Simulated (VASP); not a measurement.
Crystal: Cs4ErTe.

```
CELL_PARAMETERS angstrom
6.74496 0.00000 0.00000
-3.37248 5.84130 0.00000
0.00000 0.00000 8.31945
ATOMIC_POSITIONS crystal
Cs 0.00000 0.00000 0.27863
Cs 0.00000 0.00000 0.72137
Cs 0.33333 0.66667 0.68627
Cs 0.33333 0.66667 0.31373
Er 0.66667 0.33333 0.00000
Te 0.66667 0.33333 0.50000
```

The cell was generated, and may not be a known phase.

```yaml
Program: VASP 6.6.1
Task: relaxation of cell and atoms
Functional: PBE
Potentials_or_basis: VASP PAW PBE potentials, release 64 (Cs_sv, Er_3, Te), 4f in core
Cutoff: 500 eV
k_mesh: 3 × 3 × 2
Occupations: gaussian, width 0.2 eV
Spin: no spin polarisation
```

At the start: pressure 0.5 GPa; volume 54.63 Å³/atom.

Question: How do energy, volume and symmetry change on relaxing?

Answer: Over 14 steps the energy falls by 111.3 meV/atom and the volume is 54.14 Å³/atom (-0.9 %); space group P-6m2 (No. 187, to 0.1 Å) before, P6/mmm (No. 191, to 0.1 Å).

The path:
| step | energy change (eV) | largest force (eV/Å) | pressure (GPa) | volume (Å³) |
| --- | --- | --- | --- | --- |
| 1 | 0.0000 | 2.0861 | 0.54 | 327.78 |
| 2 | -0.3666 | 0.8438 | 0.03 | 336.38 |
| 3 | -0.4467 | 0.5105 | -0.11 | 340.98 |
| 4 | -0.4853 | 0.1479 | -0.25 | 350.04 |
| 5 | -0.4870 | 0.1919 | -0.23 | 348.49 |
| 6 | -0.4869 | 0.2080 | -0.22 | 347.96 |
| 7 | -0.5114 | 0.1985 | -0.15 | 343.22 |
| 8 | -0.5688 | 0.1594 | 0.09 | 329.05 |
| 9 | -0.6021 | 0.0320 | 0.61 | 300.98 |
| 10 | -0.6195 | 0.0321 | 0.55 | 301.72 |
| 11 | -0.6389 | 0.0768 | 0.42 | 303.56 |
| 12 | -0.6396 | 0.0621 | 0.44 | 303.35 |
| 13 | -0.6527 | 0.0439 | 0.31 | 308.63 |
| 14 | -0.6678 | 0.0231 | -0.01 | 324.83 |

Final structure:
```
Cs Er Te
1.0
     6.93895    0.00000    0.00000
    -3.46948    6.00931    0.00000
     0.00000    0.00000    7.78997
Cs Er Te
4 1 1
Cartesian
  0.0000 0.0000 2.0368
  0.0000 0.0000 5.7532
  0.0000 4.0062 5.7591
  0.0000 4.0062 2.0308
  3.4695 2.0031 0.0000
  3.4695 2.0031 3.8950
```

Caveat: the k points lie up to 0.40 Å⁻¹ apart in the final cell, too coarse for converged energies and pressures of a metal.

The PBE cell relaxation behind this (6 atoms in its input) took 8.4 min (wall time) on one MPI rank of Intel Xeon 6975P-C (Granite Rapids). Command: `mpirun -np 1 vasp_std > vasp.out`. The host was shared, so the time is rough.
